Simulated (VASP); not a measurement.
# MgO (P6_3mc) in VASP: a series of runs, part 2 of 2

VASP 6.6.1.

## Step 3: Single point, r2SCAN

File POSCAR:

```
MgO
1.0
    3.2882172536      0.0000000000      0.0000000000
   -1.6441086268      2.8476796748      0.0000000000
    0.0000000000      0.0000000000      5.0343661375
Mg O
2 2
Direct
    0.3333333333      0.6666666667     -0.0098385294
    0.6666666667      0.3333333333      0.4901614706
    0.3333333333      0.6666666667      0.3848385294
    0.6666666667      0.3333333333      0.8848385294
```

File INCAR.step1:

```
  PREC = Accurate
  ENCUT = 660
  ISMEAR = 0
  SIGMA = 0.05
  LREAL = False
  LASPH = True
  NELM = 120
  NBANDS = 16
  GGA = PE
  ALGO = Normal
  EDIFF = 1E-5
  LWAVE = True
  LCHARG = False
  GGA_COMPAT = False
```

File INCAR.step2:

```
  PREC = Accurate
  ENCUT = 660
  EDIFF = 1E-6
  ISMEAR = 0
  SIGMA = 0.05
  LREAL = False
  LASPH = True
  NELM = 120
  ALGO = Normal
  ISIF = 2
  LWAVE = False
  LCHARG = True
  METAGGA = R2SCAN
  LMIXTAU = True
  LELF = True
  LVHAR = True
  NBANDS = 16
  ISTART = 1
  GGA_COMPAT = False
```

File KPOINTS:

```
regular mesh
0
Gamma
  6 6 4
```

Potentials or basis: VASP PAW PBE potentials, release 64 (Mg, O).

Started as:

```console
$ cat potpaw_PBE.64/Mg/POTCAR potpaw_PBE.64/O/POTCAR > POTCAR
$ cp INCAR.step1 INCAR
$ mpirun -np 1 vasp_std > vasp.out
$ cp INCAR.step2 INCAR
$ mpirun -np 1 vasp_std > vasp.out
```

OUTCAR:

```text
PREC = Accurate
   ENCUT = 660
   EDIFF = 1E-6
   ISMEAR = 0
   LREAL = False
   LASPH = True
   NELM = 120
   ISIF = 2
   METAGGA = R2SCAN
   ISTART = 1

 ion  position               nearest neighbor table
   1  0.333  0.667  0.990-   4 1.97   4 1.97   4 1.97   3 1.99   2 3.15   2 3.15   2 3.15   2 3.15
                             2 3.15   2 3.15
   2  0.667  0.333  0.490-   3 1.97   3 1.97   3 1.97   4 1.99   1 3.15   1 3.15   1 3.15   1 3.15
                             1 3.15   1 3.15
   3  0.333  0.667  0.385-   2 1.97   2 1.97   2 1.97   1 1.99
   4  0.667  0.333  0.885-   1 1.97   1 1.97   1 1.97   2 1.99

  LATTYP: Found a hexagonal cell.
 ALAT       =     3.2882172536
 C/A-ratio  =     1.5310320910

  Lattice vectors:

 A1 = (   3.2882172536,   0.0000000000,   0.0000000000)
 A2 = (  -1.6441086268,   2.8476796748,   0.0000000000)
 A3 = (   0.0000000000,   0.0000000000,   5.0343661375)

Analysis of symmetry for initial positions (statically):
=====================================================================
[... 175 lines left out ...]
 E-fermi :   0.9382     XC(G=0): -10.2035

 val. band max:        0.6708162153   @ k =   0.0000   0.0000   0.0000
 cond. band min:       4.8806004362   @ k =   0.0000   0.0000   0.0000
 fundamental gap:      4.2097842208
 Fermi energy:         0.9381817644

 k-point     1 :       0.0000    0.0000    0.0000
  band No.  band energies     occupation
      1     -16.4811      2.00000
      2     -15.7201      2.00000
      3      -2.5723      2.00000
      4      -0.0185      2.00000
      5      -0.0185      2.00000
      6       0.2949      2.00000
[... 376 lines left out ...]
      3      -1.8722      2.00000
      4      -1.8722      2.00000
      5      -1.4028      2.00000
      6      -1.4028      2.00000
[... 8 lines left out ...]
     15      17.5904      0.00000
     16      17.5904      0.00000

------------------------ aborting loop because EDIFF is reached ----------------------------------------

  FORCE on cell =-STRESS in cart. coord.  units (eV):
  Direction    XX          YY          ZZ          XY          YZ          ZX
  --------------------------------------------------------------------------------------
  -------------------------------------------------------------------------------------
  Total       -0.2334780     -0.2334780     -0.2161187      0.0000000      0.0000000      0.0000000
  in kB       -7.9352396     -7.9352396     -7.3452488      0.0000000      0.0000000      0.0000000
  external PRESSURE =      -7.7385760 kB  Pullay stress =       0.0000000 kB

 VOLUME and BASIS-vectors are now :
 -----------------------------------------------------------------------------
  energy-cutoff  :      660.00
  volume of cell :       47.14
      direct lattice vectors                 reciprocal lattice vectors
     3.288217254  0.000000000  0.000000000     0.304116159  0.175581546  0.000000000
    -1.644108627  2.847679675  0.000000000     0.000000000  0.351163092  0.000000000
     0.000000000  0.000000000  5.034366138     0.000000000  0.000000000  0.198634738

 POSITION                                       TOTAL-FORCE (eV/Angst)
 -----------------------------------------------------------------------------------
     -0.00000      1.89845      4.98484         0.000000     -0.000000      0.003355
      1.64411      0.94923      2.46765        -0.000000     -0.000000      0.003355
     -0.00000      1.89845      1.93742        -0.000000     -0.000000     -0.003355
      1.64411      0.94923      4.45460         0.000000      0.000000     -0.003355
 -----------------------------------------------------------------------------------
    total drift:                               -0.000000      0.000000      0.018719

  FREE ENERGIE OF THE ION-ELECTRON SYSTEM (eV)
  ---------------------------------------------------
  free  energy   TOTEN  =       -31.8673038672 eV

  energy  without entropy=      -31.8673038672  energy(sigma->0) =      -31.86730387
```

OSZICAR.step1:

```text
N       E                     dE             d eps       ncg     rms          rms(c)
DAV:   1     0.739538081368E+02    0.73954E+02   -0.83910E+03   672   0.106E+03
DAV:   2    -0.228097188778E+02   -0.96764E+02   -0.88716E+02   896   0.215E+02
DAV:   3    -0.277882300727E+02   -0.49785E+01   -0.49654E+01   792   0.504E+01
DAV:   4    -0.278091398469E+02   -0.20910E-01   -0.20909E-01   800   0.380E+00
DAV:   5    -0.278092449195E+02   -0.10507E-03   -0.10507E-03   792   0.258E-01    0.117E+01
DAV:   6    -0.235850212577E+02    0.42242E+01   -0.12224E+01   672   0.262E+01    0.387E+00
DAV:   7    -0.235364160553E+02    0.48605E-01   -0.16670E-01   672   0.330E+00    0.221E+00
DAV:   8    -0.235310173105E+02    0.53987E-02   -0.97984E-02   696   0.346E+00    0.503E-01
DAV:   9    -0.235286320054E+02    0.23853E-02   -0.29724E-03   832   0.505E-01    0.182E-01
DAV:  10    -0.235293766923E+02   -0.74469E-03   -0.16224E-03   688   0.269E-01    0.298E-02
DAV:  11    -0.235293978663E+02   -0.21174E-04   -0.14194E-05   776   0.270E-02    0.207E-02
DAV:  12    -0.235293985988E+02   -0.73245E-06   -0.90581E-06   512   0.274E-02
   1 F= -.23529399E+02 E0= -.23529399E+02  d E =-.240599E-20
```

Run time: 54 s. Hardware: 1 thread of Intel Xeon 8259CL, shared host; peak memory 0.19 GiB.

What came out:

```
Free energy            : -31.8673 eV
Pressure               : -0.8 GPa
Largest force          : 0.003 eV/Å
Band gap on the k mesh : 4.21 eV
```

Forces in eV/Å, atoms in the order of the input:
```
Mg   0.000  0.000  0.003
Mg   0.000  0.000  0.003
O    0.000  0.000 -0.003
O    0.000  0.000 -0.003
```

Caveat: the structure was generated, so it needn't be the stable form of MgO; the PAW data sets were made with another functional, which shifts forces and pressure a little.

## Step 4: Single point, r2SCAN+rVV10

POSCAR is that of step 3.

File INCAR.step1:

```
SYSTEM = MgO
PREC = Accurate
ENCUT = 660
ISMEAR = 0
SIGMA = 0.01
LREAL = .FALSE.
LASPH = .TRUE.
NELM = 120
NBANDS = 16
GGA = PE
ALGO = Normal
EDIFF = 1E-5
LWAVE = .TRUE.
LCHARG = .FALSE.
GGA_COMPAT = .FALSE.
```

File INCAR.step2:

```
SYSTEM = MgO
PREC = Accurate
ENCUT = 660
EDIFF = 1E-6
ISMEAR = 0
SIGMA = 0.01
LREAL = .FALSE.
LASPH = .TRUE.
NELM = 120
ALGO = Normal
ISIF = 2
LWAVE = .FALSE.
LCHARG = .FALSE.
METAGGA = R2SCAN
LMIXTAU = .TRUE.
LUSE_VDW = .TRUE.
IVDW_NL = 2
BPARAM = 11.95
CPARAM = 0.0093
NBANDS = 16
ISTART = 1
GGA_COMPAT = .FALSE.
```

File KPOINTS:

```
Automatic mesh
0
G
  6 6 4
  0 0 0
```

Started as:

```console
$ cat potpaw_PBE.64/Mg/POTCAR potpaw_PBE.64/O/POTCAR > POTCAR
$ cp INCAR.step1 INCAR
$ mpirun -np 1 vasp_std > vasp.out
$ cp INCAR.step2 INCAR
$ mpirun -np 1 vasp_std > vasp.out
```

Wall time 85 s (1 thread of Intel Xeon 8259CL, shared host); peak memory 0.33 GiB.

The run converged. Its results:

```yaml
Free_energy: -31.2446 eV
Pressure: -1.5 GPa
Band_gap_on_the_k_mesh: 4.14 eV
```

Levels at points of the mesh, in eV from the valence-band top:
| k point | band 6 | band 7 | band 8 | band 9 | band 10 | band 11 |
| --- | --- | --- | --- | --- | --- | --- |
| (0.00, 0.00, 0.00) | -0.38 | -0.38 | 0.00 | 4.14 | 9.38 | 11.11 |
| (0.50, 0.00, 0.00) | -1.23 | -0.79 | -0.47 | 8.52 | 8.78 | 10.08 |
| (0.00, 0.00, 0.50) | -0.54 | -0.54 | -0.54 | 6.66 | 6.66 | 14.13 |
| (0.50, 0.00, 0.50) | -0.87 | -0.70 | -0.70 | 8.09 | 8.09 | 11.76 |

Caveat: the structure was generated, so it needn't be the stable form of MgO; the PAW data sets were made with another functional, which shifts forces and pressure a little.

## Step 5: Summary

| level | smearing | gap on the mesh (eV) | pressure (GPa) |
| --- | --- | --- | --- |
| r2SCAN | methfessel-paxton 0.2 eV | 4.21 | -0.8 |
| r2SCAN | gaussian 0.05 eV | 4.21 | -0.8 |
| r2SCAN+rVV10 | gaussian 0.01 eV | 4.14 | -1.5 |

Alike in all rows: task single point; potentials or basis VASP PAW PBE potentials, release 64 (Mg, O); no spin polarisation; cell as given; k mesh 6 × 6 × 4; cutoff (eV) 660.

On the cell as given the gap runs from 4.14 eV (r2SCAN+rVV10) to 4.21 eV (r2SCAN). The pressure there spans -1.5 GPa (r2SCAN+rVV10) to -0.8 GPa (r2SCAN); a positive pressure means that this level wants a larger cell, a negative one a smaller.

Caveats: the structure was generated, so it needn't be the stable form of MgO; the PAW data sets were made with another functional, which shifts forces and pressure a little.

Total energies depend on the potentials used, so only differences within one code and one set of settings carry meaning.
